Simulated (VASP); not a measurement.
# Co (P6_3/mmc) in VASP: further runs

Runs on Co. Level: PBE. Tasks: single point.

Program: VASP 6.6.1. These are calculated values, not measurements. Logs are shortened: lines on timing, memory, paths and dates and some standing lists are left out, and cuts for length are marked.

### Step 1. The cell of the first run

The structure is hexagonal, space group P6_3/mmc (No. 194). The conventional cell has a = 2.507 Å, b = 2.507 Å, c = 4.070 Å, α = 90.00°, β = 90.00°, γ = 120.00°. Co (site symmetry -6m2) has 12 Co at 2.50 to 2.51 Å within 3.3 Å.

### Step 2. Single point, PBE, collinear spin, antiferromagnetic start

File INCAR:

```
SYSTEM = Co
PREC = Accurate ; ENCUT = 520
EDIFF = 1E-6 ; ISMEAR = -1
SIGMA = 0.08 ; LREAL = .False.
LASPH = .True. ; NELM = 150
ALGO = Normal ; ISIF = 2
LWAVE = .False. ; LCHARG = .True.
ISPIN = 2 ; MAGMOM = 1.7 -1.7 1.7 -1.7
LORBIT = 11 ; LMAXMIX = 4
GGA = PE ; LELF = .True.
LVHAR = .True. ; NBANDS = 30
```

File KPOINTS:

```
Automatic mesh
0
Gamma
  8 12 7
  0 0 0
```

File POSCAR:

```
Co
1.0
    0.0000000000      0.0000000000      4.0699000000
    2.5074000000      0.0000000000      0.0000000000
    0.0000000000      4.3429441948      0.0000000000
Co
4
Direct
    0.2500000000      1.0000000000      0.3333333334
    0.2500000000      0.5000000000      0.8333333334
    0.7500000000      0.5000000000      0.1666666666
    0.7500000000      0.0000000000      0.6666666666
```

Potentials or basis: VASP PAW PBE potentials, release 64 (Co).

Started as:

```console
$ cat potpaw_PBE.64/Co/POTCAR > POTCAR
$ mpirun -np 1 vasp_std > vasp.out
```

OUTCAR:

```text
SYSTEM = Co
   PREC = Accurate
   ENCUT = 520
   EDIFF = 1E-6
   ISMEAR = -1
   LREAL = .False.
   LASPH = .True.
   NELM = 150
   ISIF = 2
   ISPIN = 2
   LORBIT = 11
   GGA = PE

 ion  position               nearest neighbor table
   1  0.250  0.000  0.333-   4 2.50   4 2.50   3 2.50   3 2.50   3 2.50   3 2.50   2 2.51   2 2.51
                             2 2.51   2 2.51
   2  0.250  0.500  0.833-   3 2.50   3 2.50   4 2.50   4 2.50   4 2.50   4 2.50   1 2.51   1 2.51
                             1 2.51   1 2.51
   3  0.750  0.500  0.167-   2 2.50   2 2.50   1 2.50   1 2.50   1 2.50   1 2.50   4 2.51   4 2.51
                             4 2.51   4 2.51
   4  0.750  0.000  0.667-   1 2.50   1 2.50   2 2.50   2 2.50   2 2.50   2 2.50   3 2.51   3 2.51
                             3 2.51   3 2.51

  LATTYP: Found a simple orthorhombic cell.
 ALAT       =     2.5074000000
 B/A-ratio  =     1.6231554598
 C/A-ratio  =     1.7320508075

  Lattice vectors:

 A1 = (  -2.5074000000,   0.0000000000,   0.0000000000)
 A2 = (   0.0000000000,   0.0000000000,   4.0699000000)
 A3 = (   0.0000000000,   4.3429441948,   0.0000000000)

Analysis of symmetry for initial positions (statically):
=====================================================================
 Subroutine PRICEL returns following result:

  LATTYP: Found a hexagonal cell.
 ALAT       =     2.5074000000
 C/A-ratio  =     1.6231554598
[... 12 lines left out ...]
 Subroutine GETGRP returns: Found  8 space group operations
 (whereof  4 operations were pure point group operations)
 out of a pool of  8 trial point group operations.

The static configuration has the point symmetry C_2h.
 The point group associated with its full space group is D_2h.

Analysis of symmetry for dynamics (positions and initial velocities):
=====================================================================
 Subroutine PRICEL returns following result:

  LATTYP: Found a hexagonal cell.
 ALAT       =     2.5074000000
 C/A-ratio  =     1.6231554598
[... 12 lines left out ...]
 Subroutine GETGRP returns: Found  8 space group operations
 (whereof  4 operations were pure point group operations)
 out of a pool of  8 trial point group operations.

The dynamic configuration has the point symmetry C_2h.
 The point group associated with its full space group is D_2h.

Analysis of structural, dynamic, and magnetic symmetry:
=====================================================================
 Subroutine PRICEL returns following result:

  LATTYP: Found a hexagonal cell.
 ALAT       =     2.5074000000
 C/A-ratio  =     1.6231554598
[... 12 lines left out ...]
 Subroutine GETGRP returns: Found  8 space group operations
 (whereof  4 operations were pure point group operations)
 out of a pool of  8 trial point group operations.

The overall configuration has the point symmetry C_2h.
 The point group associated with its full space group is D_2h.

 Subroutine INISYM returns: Found  8 space group operations
 (whereof  4 operations are pure point group operations),
 and found     2 'primitive' translations

----------------------------------------------------------------------------------------

                                     Primitive cell

  volume of cell :      22.1596

  direct lattice vectors                    reciprocal lattice vectors
    -2.507400000  0.000000000  0.000000000    -0.398819494 -0.230258542  0.000000000
     1.253700000 -2.171472097  0.000000000    -0.000000000 -0.460517085  0.000000000
     0.000000000  0.000000000  4.069900000     0.000000000  0.000000000  0.245706283

  length of vectors
     2.507400000  2.507400000  4.069900000     0.460517085  0.460517085  0.245706283

  position of ions in fractional coordinates (direct lattice)
     0.666666667  0.333333333  0.250000000
     0.333333333  0.666666667  0.750000000

  ion indices of the primitive-cell ions
   primitive index   ion index
                 1           1
                 2           4

----------------------------------------------------------------------------------------

 KPOINTS: Automatic mesh

Automatic generation of k-mesh.
 Grid dimensions read from file:
 generate k-points for:    8   12    7

 Generating k-lattice:

  Cartesian coordinates                     Fractional coordinates (reciprocal lattice)
     0.000000000  0.000000000  0.030713285     0.125000000  0.000000000  0.000000000
     0.033234958  0.000000000  0.000000000     0.000000000  0.083333333  0.000000000
     0.000000000  0.032894077  0.000000000     0.000000000  0.000000000  0.142857143

  Length of vectors
     0.030713285  0.033234958  0.032894077

  Shift w.r.t. Gamma in fractional coordinates (k-lattice)
     0.000000000  0.000000000  0.000000000

 Subroutine IBZKPT returns following result:
 ===========================================

 Found    140 irreducible k-points:

 Following reciprocal coordinates:
            Coordinates               Weight
  0.000000  0.000000  0.000000      1.000000
  0.125000  0.000000  0.000000      2.000000
  0.250000  0.000000  0.000000      2.000000
  0.375000  0.000000  0.000000      2.000000
  0.500000  0.000000  0.000000      1.000000
  0.000000  0.083333  0.000000      2.000000
[... 16 lines left out ...]
  0.250000  0.333333  0.000000      4.000000
  0.375000  0.333333  0.000000      4.000000
 [... further k-points ...]
   k-points           NKPTS =    140   k-points in BZ     NKDIM =    140   number of bands    NBANDS=     30
   number of dos      NEDOS =    301   number of ions     NIONS =      4
   total plane-waves  NPLWV =  19200
   dimension x,y,z NGX =    30 NGY =   20 NGZ =   32
   dimension x,y,z NGXF=    60 NGYF=   40 NGZF=   64
   ions per type =               4
   NGX,Y,Z   is equivalent  to a cutoff of  12.25, 13.26, 12.25 a.u.
   NGXF,Y,Z  is equivalent  to a cutoff of  24.51, 26.52, 24.50 a.u.
 SYSTEM =  Co
   PREC   = accura    normal or accurate (medium, high low for compatibility)
   ISTART =      0    job   : 0-new  1-cont  2-samecut
   ICHARG =      2    charge: 1-file 2-atom 10-const
   ISPIN  =      2    spin polarized calculation?
   LNONCOLLINEAR =      F non collinear calculations
   LSORBIT =      F    spin-orbit coupling
   LASPH  =      T    aspherical Exc in radial PAW
   ENCUT  =  520.0 eV  38.22 Ry    6.18 a.u.   7.57  4.66  8.07*2*pi/ulx,y,z
   NELM   =    150;   NELMIN=  2; NELMDL= -5     # of ELM steps
   EDIFF  = 0.1E-05   stopping-criterion for ELM
   LREAL  =      F    real-space projection
   EDIFFG = 0.1E-04   stopping-criterion for IOM
   NSW    =      0    number of steps for IOM
   IBRION =     -1    ionic relax: 0-MD 1-quasi-New 2-CG
   NFREE  =      0    steps in history (QN), initial steepest desc. (CG)
   ISIF   =      2    stress and relaxation
   ISYM   =      2    0-nonsym 1-usesym 2-fastsym
   POTIM  = 0.5000    time-step for ionic-motion
   TEBEG  =    0.0;   TEEND  =   0.0 temperature during run
   PSTRESS=    0.0 pullay stress
   NELECT =      36.0000    total number of electrons
   NUPDOWN=      -1.0000    fix difference up-down
   EMIN   =  10.00;   EMAX   =-10.00  energy-range for DOS
   EFERMI =   0.00;   METHOD = LEGACY
   ISMEAR =    -1;   SIGMA  =   0.08  broadening in eV -4-tet -1-fermi 0-gaus
   EFERMI_NEDOS =   21; number of points for ismear=-14 and -15
   IALGO  =     38    algorithm
   IMIX   =      4    mixing-type and parameters
     AMIX     =   0.40;   BMIX     =  1.00
     AMIX_MAG =   1.60;   BMIX_MAG =  1.00
  volume/ion in A,a.u.               =      11.08        74.77
  Fermi-wavevector in a.u.,A,eV,Ry     =   1.527490  2.886538 31.745475  2.333227
  Thomas-Fermi vector in A             =   2.635379
   LORBIT       =     11    0 simple, 1 ext, 2 COOP (PROOUT), +10 PAW based schemes
   GGA     = PE    functional components
   LHFCALC =     F    Hartree Fock is set to
   AEXX    =    0.0000 exact exchange contribution
   IVDW    =     0    specifies the selected vdW correction
   LEPSILON=     F    determine dielectric tensor
   LRPA    =     F    only Hartree local field effects (RPA)
 spin polarized calculation
  energy-cutoff  :      520.00
  volume of cell :       44.32
 maximum number of plane-waves:      1213
   NGX = 15   NGY =  9   NGZ = 17

 number of electron      35.9999994 magnetization       0.0000000

 number of electron      35.9999994 magnetization      -0.0000000

 Free energy of the ion-electron system (eV)
  ---------------------------------------------------
  ext. energy  EPLUGINS =         0.00000000
  ---------------------------------------------------
  free energy    TOTEN  =       -27.39269984 eV

  energy without entropy =      -27.20475281  energy(sigma->0) =      -27.29872632

 E-fermi :   9.9369     XC(G=0): -13.2907

 val. band max:        9.9348116599   @ k =   0.1250   0.2500   0.1429
 cond. band min:       9.9383932601   @ k =   0.1250   0.4167   0.1429
 fundamental gap:      0.0035816001
 Fermi energy:         9.9369389389

 spin component 1

 k-point     1 :       0.0000    0.0000    0.0000
  band No.  band energies     occupation
      1       1.1670      1.00000
      2       5.2995      1.00000
      3       5.6838      1.00000
      4       5.8672      1.00000
      5       6.0939      1.00000
      6       7.7313      1.00000
[... 781 lines left out ...]
     29      23.6188      0.00000
     30      23.9031      0.00000

 [... further k-points ...]

 spin component 2

 k-point     1 :       0.0000    0.0000    0.0000
  band No.  band energies     occupation
      1       1.1670      1.00000
      2       5.2995      1.00000
      3       5.6838      1.00000
      4       5.8672      1.00000
      5       6.0939      1.00000
      6       7.7313      1.00000
[... 781 lines left out ...]
     29      23.6188      0.00000
     30      23.9031      0.00000

 [... further k-points ...]

------------------------ aborting loop because EDIFF is reached ----------------------------------------

  FORCE on cell =-STRESS in cart. coord.  units (eV):
  Direction    XX          YY          ZZ          XY          YZ          ZX
  --------------------------------------------------------------------------------------
  -------------------------------------------------------------------------------------
  Total       -2.5546312     -1.4996368     -3.1289589      0.0000000      0.0000000      0.0000000
  in kB      -92.3521877    -54.2132025   -113.1146442      0.0000000      0.0000000      0.0000000
  external PRESSURE =     -86.5600115 kB  Pullay stress =       0.0000000 kB

 VOLUME and BASIS-vectors are now :
 -----------------------------------------------------------------------------
  energy-cutoff  :      520.00
  volume of cell :       44.32
      direct lattice vectors                 reciprocal lattice vectors
     0.000000000  0.000000000  4.069900000     0.000000000  0.000000000  0.245706283
     2.507400000  0.000000000  0.000000000     0.398819494  0.000000000  0.000000000
     0.000000000  4.342944195  0.000000000     0.000000000  0.230258542  0.000000000

 POSITION                                       TOTAL-FORCE (eV/Angst)
 -----------------------------------------------------------------------------------
      0.00000      1.44765      1.01747         0.000000     -0.071729      0.000000
      1.25370      3.61912      1.01747        -0.000000     -0.071729     -0.000000
      1.25370      0.72382      3.05242         0.000000      0.071729     -0.000000
      0.00000      2.89530      3.05242        -0.000000      0.071729     -0.000000
 -----------------------------------------------------------------------------------
    total drift:                               -0.000000     -0.000000      0.000000

  FREE ENERGIE OF THE ION-ELECTRON SYSTEM (eV)
  ---------------------------------------------------
  free  energy   TOTEN  =       -27.3926998392 eV

  energy  without entropy=      -27.2047528108  energy(sigma->0) =      -27.29872632

 total charge

# of ion       s       p       d       tot
------------------------------------------
    1        0.478   0.501   7.253   8.232
    2        0.478   0.501   7.253   8.232
    3        0.478   0.501   7.253   8.232
    4        0.478   0.501   7.253   8.232
--------------------------------------------------
tot          1.912   2.005  29.011  32.928

 magnetization (x)

# of ion       s       p       d       tot
------------------------------------------
    1        0.002   0.004   1.159   1.164
    2       -0.002  -0.004  -1.159  -1.164
    3        0.002   0.004   1.159   1.164
    4       -0.002  -0.004  -1.159  -1.164
--------------------------------------------------
tot          0.000   0.000   0.000   0.000
```

Wall time 1.9 min (1 thread of Intel Xeon 6975P-C (Granite Rapids), shared host); peak memory 0.34 GiB.

What came out:

```
Free energy                                           : -27.3927 eV
Pressure                                              : -8.7 GPa
Largest force                                         : 0.072 eV/Å
Band gap on the k mesh                                : zero (filled and empty bands overlap)
Net moment                                            : 0.00 μB per cell
Site moments                                          : Co +1.16, -1.16 (each value once) μB
Valence electrons inside the program's atomic spheres : Co 8.23
```

Forces on the atoms (eV/Å):
```
Co   0.000 -0.072  0.000
Co   0.000 -0.072  0.000
Co   0.000  0.072  0.000
Co   0.000  0.072  0.000
```

Stress tensor (GPa, compression positive):
```
 -9.24   0.00   0.00
  0.00  -5.42   0.00
  0.00   0.00 -11.31
```

Caveat: the cell stands under tension.

### Step 3. Single point, PBE, collinear spin, antiferromagnetic start

File INCAR:

```
PREC = Accurate
ENCUT = 520
EDIFF = 1E-7
ISMEAR = -1
SIGMA = 0.08
LREAL = F
LASPH = T
NELM = 150
ALGO = Normal
ISIF = 2
LWAVE = F
LCHARG = T
ISPIN = 2
MAGMOM = 1.7 -1.7 -1.7 1.7
LORBIT = 11
LMAXMIX = 4
GGA = PE
LELF = T
LVHAR = T
NBANDS = 30
```

File KPOINTS:

```
regular mesh
0
Gamma
  8 12 7
```

POSCAR is that of step 2.

Potentials or basis: VASP PAW PBE potentials, release 64 (Co).

Started as:

```console
$ cat potpaw_PBE.64/Co/POTCAR > POTCAR
$ mpirun -np 1 vasp_std > vasp.out
```

Run time: 4.7 min. Hardware: 1 thread of Intel Xeon 6975P-C (Granite Rapids), shared host; peak memory 0.34 GiB.

It converged, with:

```
Free energy                                           : -27.2409 eV
Pressure                                              : -12.5 GPa
Largest force                                         : 0.091 eV/Å
Band gap on the k mesh                                : zero (filled and empty bands overlap)
Net moment                                            : 0.00 μB per cell
Site moments                                          : Co +0.67, -0.67 (each value once) μB
Valence electrons inside the program's atomic spheres : Co 8.23
```

Forces in eV/Å, atoms in the order of the input:
```
Co   0.000  0.091  0.000
Co   0.000  0.091  0.000
Co   0.000 -0.091  0.000
Co   0.000 -0.091  0.000
```

Stress tensor (GPa, compression positive):
```
-12.00   0.00   0.00
  0.00 -12.28   0.00
  0.00   0.00 -13.37
```

Levels at points of the mesh, in eV from the Fermi level:
Spin up:
```csv
k point,band 14,band 15,band 16,band 17,band 18,band 19,band 20,band 21,band 22,band 23
"(0.00, 0.00, 0.00)",-1.30,-1.12,-0.99,-0.07,0.13,0.14,0.27,0.39,0.43,1.84
"(0.50, 0.00, 0.00)",-1.05,-0.37,-0.37,-0.15,-0.15,-0.11,-0.11,0.37,0.37,1.83
"(0.00, 0.50, 0.00)",-1.30,-0.69,-0.26,-0.09,0.00,0.35,0.56,1.43,1.96,7.69
"(0.50, 0.50, 0.00)",-1.27,-0.88,-0.88,0.06,0.06,0.46,0.46,2.80,2.80,2.91
```
Spin down:
```csv
k point,band 15,band 16,band 17,band 18,band 19,band 20,band 21,band 22
"(0.00, 0.00, 0.00)",-1.12,-0.99,-0.07,0.13,0.14,0.27,0.39,0.43
"(0.50, 0.00, 0.00)",-0.37,-0.37,-0.15,-0.15,-0.11,-0.11,0.37,0.37
"(0.00, 0.50, 0.00)",-0.69,-0.26,-0.09,0.00,0.35,0.56,1.43,1.96
"(0.50, 0.50, 0.00)",-0.88,-0.88,0.06,0.06,0.46,0.46,2.80,2.80
```

Caveat: the cell stands under tension.

### Step 4. Single point, PBE

File INCAR:

```
  ALGO = Normal
  EDIFF = 1E-6
  ENCUT = 520
  GGA = PE
  ISIF = 2
  ISMEAR = -1
  LASPH = T
  LCHARG = T
  LELF = T
  LREAL = F
  LVHAR = T
  LWAVE = F
  NBANDS = 26
  NELM = 80
  PREC = Accurate
  SIGMA = 0.08
```

File KPOINTS:

```
k-points
0
Gamma
  8 12 7
```

POSCAR is that of step 3.

Started as:

```console
$ cat potpaw_PBE.64/Co/POTCAR > POTCAR
$ mpirun -np 1 vasp_std > vasp.out
```

Wall time 2 min (1 thread of Intel Xeon Platinum 8375C at 2.90GHz (Ice Lake), shared host); peak memory 0.23 GiB.

It converged, with:

| Item | Value |
| --- | --- |
| Free energy | -27.2411 eV |
| Pressure | -14.9 GPa |
| Largest force | 0.004 eV/Å |
| Band gap on the k mesh | zero (bands 18 and 19 overlap by 0.88 eV) |

Forces on the atoms (eV/Å):
```
Co   0.000  0.004  0.000
Co   0.000  0.004  0.000
Co   0.000 -0.004  0.000
Co   0.000 -0.004  0.000
```

Stress tensor (GPa, compression positive):
```
-14.20   0.00   0.00
  0.00 -14.28   0.00
  0.00   0.00 -16.19
```

Levels at points of the mesh, in eV from the Fermi level:
```tsv
k point	band 15	band 16	band 17	band 18	band 19	band 20	band 21	band 22
(0.00, 0.00, 0.00)	-1.00	-1.00	-0.03	0.10	0.10	0.24	0.33	0.39
(0.50, 0.00, 0.00)	-0.29	-0.29	-0.21	-0.21	-0.21	-0.21	0.33	0.33
(0.00, 0.50, 0.00)	-0.45	-0.45	0.16	0.16	0.25	0.25	1.72	1.72
(0.50, 0.50, 0.00)	-1.06	-1.06	0.28	0.28	0.28	0.28	2.88	2.88
```

Caveat: the cell stands under tension; the run has no spin polarisation. Spin polarisation is off, so any magnetic state and its effect on volume and gap are missing.

[end of part 1 of 2]
